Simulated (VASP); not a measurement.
# Ir (Fm-3m) in VASP: settings compared, part 2 of 3

VASP 6.6.1. Earlier steps stand in the parts before.

**3. Single point, HF**

This run uses another cell than the first one, of 13.99 Å³/atom.

Input file POSCAR:

```
Ir
1.0
    0.0000000000      1.9123889513      1.9123889513
    1.9123889513      0.0000000000      1.9123889513
    1.9123889513      1.9123889513      0.0000000000
Ir
1
Direct
    0.0000000000      0.0000000000      0.0000000000
```

Input file INCAR.step1:

```
SYSTEM = Ir
PREC     = Accurate       ! precision mode
ENCUT    = 520            ! plane-wave cutoff, eV
EDIFF    = 1E-5           ! SCF threshold, eV
ISMEAR   = -1             ! smearing method
SIGMA    = 0.05           ! smearing width, eV
LREAL    = .False.        ! projectors in reciprocal space
LASPH    = .True.         ! aspherical terms in the spheres
NELM     = 100            ! most SCF steps
ALGO     = Normal         ! electronic algorithm
ISIF     = 2              ! what is computed and relaxed
LWAVE    = .True.         ! write WAVECAR
LCHARG   = .False.        ! write CHGCAR
GGA      = PE             ! functional
NBANDS   = 10             ! bands
```

Input file INCAR.step2:

```
SYSTEM = Ir
PREC     = Accurate       ! precision mode
ENCUT    = 520            ! plane-wave cutoff, eV
EDIFF    = 1E-6           ! SCF threshold, eV
ISMEAR   = -1             ! smearing method
SIGMA    = 0.05           ! smearing width, eV
LREAL    = .False.        ! projectors in reciprocal space
LASPH    = .True.         ! aspherical terms in the spheres
NELM     = 100            ! most SCF steps
ALGO     = Normal         ! electronic algorithm
ISIF     = 2              ! what is computed and relaxed
LWAVE    = .False.        ! write WAVECAR
LCHARG   = .False.        ! write CHGCAR
GGA      = PE             ! functional
LHFCALC  = .True.         ! exact exchange
AEXX     = 1.0            ! exact-exchange fraction
ALDAC    = 0.0          
AGGAC    = 0.0          
PRECFOCK = Normal       
ISTART   = 1            
NBANDS   = 10             ! bands
```

Input file KPOINTS:

```
regular mesh
0
Gamma
  6 6 6
  0 0 0
```

Potentials or basis: VASP PAW PBE potentials, release 64 (Ir).

On the command line:

```sh
> cat potpaw_PBE.64/Ir/POTCAR > POTCAR
> cp INCAR.step1 INCAR
> mpirun -np 1 vasp_std > vasp.out
> cp INCAR.step2 INCAR
> mpirun -np 1 vasp_std > vasp.out
```

OUTCAR:

```text
SYSTEM = Ir
   PREC = Accurate
   ENCUT = 520
   EDIFF = 1E-6
   ISMEAR = -1
   LREAL = .False.
   LASPH = .True.
   NELM = 100
   ISIF = 2
   GGA = PE
   LHFCALC = .True.
   AEXX = 1.0
   PRECFOCK = Normal
   ISTART = 1

 ion  position               nearest neighbor table
   1  0.000  0.000  0.000-

  LATTYP: Found a face centered cubic cell.
 ALAT       =     3.8247779026

  Lattice vectors:

 A1 = (   0.0000000000,   1.9123889513,   1.9123889513)
 A2 = (   1.9123889513,   0.0000000000,   1.9123889513)
 A3 = (   1.9123889513,   1.9123889513,   0.0000000000)

Analysis of symmetry for initial positions (statically):
=====================================================================
 Subroutine PRICEL returns:
 Original cell was already a primitive cell.

 Routine SETGRP: Setting up the symmetry group for a
 face centered cubic supercell.

 Subroutine GETGRP returns: Found 48 space group operations
 (whereof 48 operations were pure point group operations)
 out of a pool of 48 trial point group operations.

The static configuration has the point symmetry O_h .

Analysis of symmetry for dynamics (positions and initial velocities):
=====================================================================
 Subroutine PRICEL returns:
 Original cell was already a primitive cell.

 Routine SETGRP: Setting up the symmetry group for a
 face centered cubic supercell.

 Subroutine GETGRP returns: Found 48 space group operations
 (whereof 48 operations were pure point group operations)
 out of a pool of 48 trial point group operations.

The dynamic configuration has the point symmetry O_h .

 Subroutine INISYM returns: Found 48 space group operations
 (whereof 48 operations are pure point group operations),
 and found     1 'primitive' translations

[... 109 lines left out ...]
   LHFCALC =     T    Hartree Fock is set to
   PRECFOCK=normal    Normal, Fast or Accurate (Low or Medium for compatibility)
   ENCUT4O =  -1.0   cutoff for four orbital integrals eV
   NKREDX  =     1    reduce k-point grid by
   NKREDY  =     1    reduce k-point grid by
   NKREDZ  =     1    reduce k-point grid by
   AEXX    =    1.0000 exact exchange contribution
   HFSCREEN=    0.0000 screening length (either q_TF or 0.3 A-1)
   HFSCREENC=   0.0000 screening length for correlation (either q_TF or 0.3 A-1)
   ENCUTFOCK=  -1.0 apply spherical cutoff to Coloumb kernel
   IVDW    =     0    specifies the selected vdW correction
   LEPSILON=     F    determine dielectric tensor
   LRPA    =     F    only Hartree local field effects (RPA)
 non-spin polarized calculation
  energy-cutoff  :      520.00
  volume of cell :       13.99
 maximum number of plane-waves:       388
  NGX = 16; NGY = 16; NGZ = 16

 number of electron       9.0000000 magnetization

 Free energy of the ion-electron system (eV)
  ---------------------------------------------------
  ext. energy  EPLUGINS =         0.00000000
  ---------------------------------------------------
  free energy    TOTEN  =       -14.77335317 eV

  energy without entropy =      -14.76599529  energy(sigma->0) =      -14.76967423

 E-fermi :  10.9717     XC(G=0):   0.0000

 val. band max:       10.9462019559   @ k =   0.5000   0.3333   0.1667
 cond. band min:      11.3994370974   @ k =   0.3333   0.0000   0.0000
 fundamental gap:      0.4532351415
 Fermi energy:        10.9717295340

 k-point     1 :       0.0000    0.0000    0.0000
  band No.  band energies     occupation
      1      -6.3747      2.00000
      2       3.1427      2.00000
      3       3.5949      2.00000
      4       4.0469      2.00000
      5       4.7764      2.00000
      6       4.8787      2.00000
      7      31.4633      0.00000
      8      38.2513      0.00000
      9      38.2600      0.00000
     10      38.2690      0.00000
[... 183 lines left out ...]
 k-point    16 :      -0.3333    0.5000    0.1667
  band No.  band energies     occupation
      1      -2.0702      2.00000
      2       0.0733      2.00000
      3       5.1133      2.00000
      4       5.5436      2.00000
      5      16.2144      0.00000
      6      22.9645      0.00000
      7      25.6621      0.00000
      8      27.6848      0.00000
      9      30.2077      0.00000
     10      44.1707      0.00000

------------------------ aborting loop because EDIFF is reached ----------------------------------------

  FORCE on cell =-STRESS in cart. coord.  units (eV):
  Direction    XX          YY          ZZ          XY          YZ          ZX
  --------------------------------------------------------------------------------------
  -------------------------------------------------------------------------------------
  Total        1.3592125      1.3592125      1.3592125     -0.0000000     -0.0000000      0.0000000
  in kB      155.6823057    155.6823057    155.6823057     -0.0000000     -0.0000000      0.0000000
  external PRESSURE =     155.6823057 kB  Pullay stress =       0.0000000 kB

 VOLUME and BASIS-vectors are now :
 -----------------------------------------------------------------------------
  energy-cutoff  :      520.00
  volume of cell :       13.99
      direct lattice vectors                 reciprocal lattice vectors
     0.000000000  1.912388951  1.912388951    -0.261453090  0.261453090  0.261453090
     1.912388951  0.000000000  1.912388951     0.261453090 -0.261453090  0.261453090
     1.912388951  1.912388951  0.000000000     0.261453090  0.261453090 -0.261453090

 POSITION                                       TOTAL-FORCE (eV/Angst)
 -----------------------------------------------------------------------------------
      0.00000      0.00000      0.00000        -0.000000      0.000000     -0.000000
 -----------------------------------------------------------------------------------
    total drift:                                0.000000      0.000000      0.000000

  FREE ENERGIE OF THE ION-ELECTRON SYSTEM (eV)
  ---------------------------------------------------
  free  energy   TOTEN  =       -14.7733531740 eV

  energy  without entropy=      -14.7659952877  energy(sigma->0) =      -14.76967423
```

OSZICAR.step1:

```text
N       E                     dE             d eps       ncg     rms          rms(c)
DAV:   1     0.522308695518E+02    0.52231E+02   -0.43308E+03   320   0.818E+02
DAV:   2    -0.829328719895E+01   -0.60524E+02   -0.56218E+02   332   0.200E+02
DAV:   3    -0.931767718770E+01   -0.10244E+01   -0.10224E+01   398   0.318E+01
DAV:   4    -0.932773086634E+01   -0.10054E-01   -0.10052E-01   354   0.301E+00
DAV:   5    -0.932794515250E+01   -0.21429E-03   -0.21428E-03   364   0.430E-01    0.158E+01
DAV:   6    -0.886903386386E+01    0.45891E+00   -0.74966E-01   356   0.108E+01    0.657E+00
DAV:   7    -0.877363144411E+01    0.95402E-01   -0.27776E-01   384   0.609E+00    0.141E+00
DAV:   8    -0.877079305083E+01    0.28384E-02   -0.20869E-03   338   0.482E-01    0.103E+00
DAV:   9    -0.876708813576E+01    0.37049E-02   -0.21920E-03   364   0.657E-01    0.118E-02
DAV:  10    -0.876709088626E+01   -0.27505E-05   -0.12011E-05   380   0.309E-02
   1 F= -.87670909E+01 E0= -.87617487E+01  d E =-.106843E-01
```

Wall time 43 min (1 thread of Intel Xeon 8259CL, shared host); peak memory 0.14 GiB.

Results:

```yaml
Free_energy: -14.7734 eV
Pressure: 15.6 GPa
Band_gap_on_the_k_mesh: zero (an odd number of electrons rules out a gap without spin polarisation)
```

Levels at points of the mesh, in eV from the Fermi level:
```
           k point  band 1  band 2  band 3  band 4  band 5  band 6  band 7  band 8
(0.00, 0.00, 0.00)  -17.35   -7.83   -7.38   -6.92   -6.20   -6.09   20.49   27.28
(0.50, 0.00, 0.00)  -13.49   -9.18   -9.13   -2.48    2.88    3.60   13.67   20.07
(0.50, 0.50, 0.00)  -14.48  -12.61   -3.23    3.47    4.59    5.70   17.10   17.74
```

Caveat: the k points lie up to 0.47 Å⁻¹ apart, too coarse for converged energies and pressures of a metal; the PAW data sets were made with another functional, which shifts forces and pressure a little; spin-orbit coupling is left out, which moves the levels of the heavy elements.

**4. Single point, r2SCAN50**

This run uses another cell than the first one, of 14.06 Å³/atom.

Input file POSCAR:

```
Ir
1.0
    0.0000000000      1.9156000000      1.9156000000
    1.9156000000      0.0000000000      1.9156000000
    1.9156000000      1.9156000000      0.0000000000
Ir
1
Direct
    0.0000000000      0.0000000000      0.0000000000
```

Input file INCAR.step1:

```
SYSTEM = Ir
ALGO = Normal
EDIFF = 1E-5
ENCUT = 520
GGA = PE
ISIF = 2
ISMEAR = -1
LASPH = .True.
LCHARG = .False.
LREAL = .False.
LWAVE = .True.
NBANDS = 10
NELM = 60
PREC = Accurate
SIGMA = 0.05
```

Input file INCAR.step2:

```
SYSTEM = Ir
AEXX = 0.5
ALGO = Normal
EDIFF = 1E-7
ENCUT = 520
ISIF = 2
ISMEAR = -1
ISTART = 1
LASPH = .True.
LCHARG = .False.
LHFCALC = .True.
LMIXTAU = .True.
LREAL = .False.
LWAVE = .False.
METAGGA = R2SCAN
NBANDS = 10
NELM = 60
PREC = Accurate
PRECFOCK = Normal
SIGMA = 0.05
```

Input file KPOINTS:

```
k-points
0
Gamma
  6 6 6
  0 0 0
```

Potentials or basis: VASP PAW PBE potentials, release 64 (Ir).

On the command line:

```sh
> cat potpaw_PBE.64/Ir/POTCAR > POTCAR
> cp INCAR.step1 INCAR
> mpirun -np 1 vasp_std > vasp.out
> cp INCAR.step2 INCAR
> mpirun -np 1 vasp_std > vasp.out
```

OUTCAR:

```text
SYSTEM = Ir
   AEXX = 0.5
   EDIFF = 1E-7
   ENCUT = 520
   ISIF = 2
   ISMEAR = -1
   ISTART = 1
   LASPH = .True.
   LHFCALC = .True.
   LREAL = .False.
   METAGGA = R2SCAN
   NELM = 60
   PREC = Accurate
   PRECFOCK = Normal

 ion  position               nearest neighbor table
   1  0.000  0.000  0.000-

  LATTYP: Found a face centered cubic cell.
 ALAT       =     3.8312000000

  Lattice vectors:

 A1 = (   0.0000000000,   1.9156000000,   1.9156000000)
 A2 = (   1.9156000000,   0.0000000000,   1.9156000000)
 A3 = (   1.9156000000,   1.9156000000,   0.0000000000)

Analysis of symmetry for initial positions (statically):
=====================================================================
 Subroutine PRICEL returns:
 Original cell was already a primitive cell.

 Routine SETGRP: Setting up the symmetry group for a
 face centered cubic supercell.

 Subroutine GETGRP returns: Found 48 space group operations
 (whereof 48 operations were pure point group operations)
 out of a pool of 48 trial point group operations.

The static configuration has the point symmetry O_h .

Analysis of symmetry for dynamics (positions and initial velocities):
=====================================================================
 Subroutine PRICEL returns:
 Original cell was already a primitive cell.

 Routine SETGRP: Setting up the symmetry group for a
 face centered cubic supercell.

 Subroutine GETGRP returns: Found 48 space group operations
 (whereof 48 operations were pure point group operations)
 out of a pool of 48 trial point group operations.

The dynamic configuration has the point symmetry O_h .

 Subroutine INISYM returns: Found 48 space group operations
 (whereof 48 operations are pure point group operations),
 and found     1 'primitive' translations

[... 109 lines left out ...]
   LHFCALC =     T    Hartree Fock is set to
   PRECFOCK=normal    Normal, Fast or Accurate (Low or Medium for compatibility)
   ENCUT4O =  -1.0   cutoff for four orbital integrals eV
   NKREDX  =     1    reduce k-point grid by
   NKREDY  =     1    reduce k-point grid by
   NKREDZ  =     1    reduce k-point grid by
   AEXX    =    0.5000 exact exchange contribution
   HFSCREEN=    0.0000 screening length (either q_TF or 0.3 A-1)
   HFSCREENC=   0.0000 screening length for correlation (either q_TF or 0.3 A-1)
   ENCUTFOCK=  -1.0 apply spherical cutoff to Coloumb kernel
   IVDW    =     0    specifies the selected vdW correction
   LEPSILON=     F    determine dielectric tensor
   LRPA    =     F    only Hartree local field effects (RPA)
 non-spin polarized calculation
  energy-cutoff  :      520.00
  volume of cell :       14.06
 maximum number of plane-waves:       388
  NGX = 16; NGY = 16; NGZ = 16

 number of electron       9.0000000 magnetization

 Free energy of the ion-electron system (eV)
  ---------------------------------------------------
  ext. energy  EPLUGINS =         0.00000000
  ---------------------------------------------------
  free energy    TOTEN  =       -35.68160106 eV

  energy without entropy =      -35.67534036  energy(sigma->0) =      -35.67847071

 E-fermi :   8.8849     XC(G=0):  -8.4740

 val. band max:        8.8299648542   @ k =   0.5000   0.3333   0.1667
 cond. band min:       9.9819813898   @ k =   0.3333   0.0000   0.0000
 fundamental gap:      1.1520165356
 Fermi energy:         8.8849285379

 k-point     1 :       0.0000    0.0000    0.0000
  band No.  band energies     occupation
      1      -4.9064      2.00000
      2       3.6457      2.00000
      3       3.6457      2.00000
      4       3.6457      2.00000
      5       6.5030      2.00000
      6       6.5030      2.00000
      7      27.3588      0.00000
      8      33.6173      0.00000
      9      33.6173      0.00000
     10      33.6173      0.00000
[... 183 lines left out ...]
 k-point    16 :      -0.3333    0.5000    0.1667
  band No.  band energies     occupation
      1      -0.1987      2.00000
      2       0.8030      2.00000
      3       4.9470      2.00000
      4       7.0344      2.00000
      5      12.6621      0.00000
      6      18.9967      0.00000
      7      21.4859      0.00000
      8      23.4396      0.00000
      9      26.2332      0.00000
     10      38.9981      0.00000

------------------------ aborting loop because EDIFF is reached ----------------------------------------

  FORCE on cell =-STRESS in cart. coord.  units (eV):
  Direction    XX          YY          ZZ          XY          YZ          ZX
  --------------------------------------------------------------------------------------
  -------------------------------------------------------------------------------------
  Total       -1.1652762     -1.1652762     -1.1652762      0.0000000      0.0000000      0.0000000
  in kB     -132.7990504   -132.7990504   -132.7990504      0.0000000      0.0000000      0.0000000
  external PRESSURE =    -132.7990504 kB  Pullay stress =       0.0000000 kB

 VOLUME and BASIS-vectors are now :
 -----------------------------------------------------------------------------
  energy-cutoff  :      520.00
  volume of cell :       14.06
      direct lattice vectors                 reciprocal lattice vectors
     0.000000000  1.915600000  1.915600000    -0.261014826  0.261014826  0.261014826
     1.915600000  0.000000000  1.915600000     0.261014826 -0.261014826  0.261014826
     1.915600000  1.915600000  0.000000000     0.261014826  0.261014826 -0.261014826

 POSITION                                       TOTAL-FORCE (eV/Angst)
 -----------------------------------------------------------------------------------
      0.00000      0.00000      0.00000        -0.000000      0.000000      0.000000
 -----------------------------------------------------------------------------------
    total drift:                               -0.000000     -0.000000     -0.000000

  FREE ENERGIE OF THE ION-ELECTRON SYSTEM (eV)
  ---------------------------------------------------
  free  energy   TOTEN  =       -35.6816010616 eV

  energy  without entropy=      -35.6753403564  energy(sigma->0) =      -35.67847071
```

OUTCAR.step1:

```text
SYSTEM = Ir
   EDIFF = 1E-5
   ENCUT = 520
   GGA = PE
   ISIF = 2
   ISMEAR = -1
   LASPH = .True.
[... 413 lines left out ...]
 -----------------------------------------------------------------------------------
      0.00000      0.00000      0.00000        -0.000000      0.000000      0.000000
 -----------------------------------------------------------------------------------
    total drift:                                0.000000      0.000000     -0.000000

  FREE ENERGIE OF THE ION-ELECTRON SYSTEM (eV)
  ---------------------------------------------------
  free  energy   TOTEN  =        -8.7733010494 eV

  energy  without entropy=       -8.7625441401  energy(sigma->0) =       -8.76792259
```

OSZICAR.step1:

```text
N       E                     dE             d eps       ncg     rms          rms(c)
DAV:   1     0.487589490048E+02    0.48759E+02   -0.43695E+03   320   0.825E+02
DAV:   2    -0.838495809933E+01   -0.57144E+02   -0.53553E+02   326   0.194E+02
DAV:   3    -0.932756426311E+01   -0.94261E+00   -0.94099E+00   380   0.305E+01
DAV:   4    -0.933641805618E+01   -0.88538E-02   -0.88525E-02   348   0.282E+00
DAV:   5    -0.933661170221E+01   -0.19365E-03   -0.19364E-03   364   0.405E-01    0.156E+01
DAV:   6    -0.887452535003E+01    0.46209E+00   -0.76159E-01   358   0.109E+01    0.646E+00
DAV:   7    -0.877980836948E+01    0.94717E-01   -0.27734E-01   384   0.608E+00    0.141E+00
DAV:   8    -0.877692769280E+01    0.28807E-02   -0.21259E-03   346   0.485E-01    0.102E+00
DAV:   9    -0.877329783194E+01    0.36299E-02   -0.21292E-03   364   0.646E-01    0.121E-02
DAV:  10    -0.877330104939E+01   -0.32174E-05   -0.11794E-05   382   0.312E-02
   1 F= -.87733010E+01 E0= -.87679226E+01  d E =-.107569E-01
```

Run time: 10 min. Hardware: 1 thread of Intel Xeon 8259CL, shared host; peak memory 0.15 GiB.

What came out:

```yaml
Free_energy: -35.6816 eV
Pressure: -13.3 GPa
Band_gap_on_the_k_mesh: zero (an odd number of electrons rules out a gap without spin polarisation)
```

Levels at points of the mesh, in eV from the Fermi level:
```tsv
k point	band 1	band 2	band 3	band 4	band 5	band 6	band 7	band 8	band 9
(0.00, 0.00, 0.00)	-13.79	-5.24	-5.24	-5.24	-2.38	-2.38	18.47	24.73	24.73
(0.50, 0.00, 0.00)	-10.33	-5.70	-5.70	-1.00	2.82	2.82	11.24	18.01	24.80
(0.50, 0.50, 0.00)	-10.42	-9.51	1.83	3.37	3.69	3.69	14.93	15.65	15.65
```

Caveat: the k points lie up to 0.47 Å⁻¹ apart, too coarse for converged energies and pressures of a metal; the PAW data sets were made with another functional, which shifts forces and pressure a little; spin-orbit coupling is left out, which moves the levels of the heavy elements.

[end of part 2 of 3]

The gap in the log of VASP goes by the Fermi energy; the results here count the filled bands.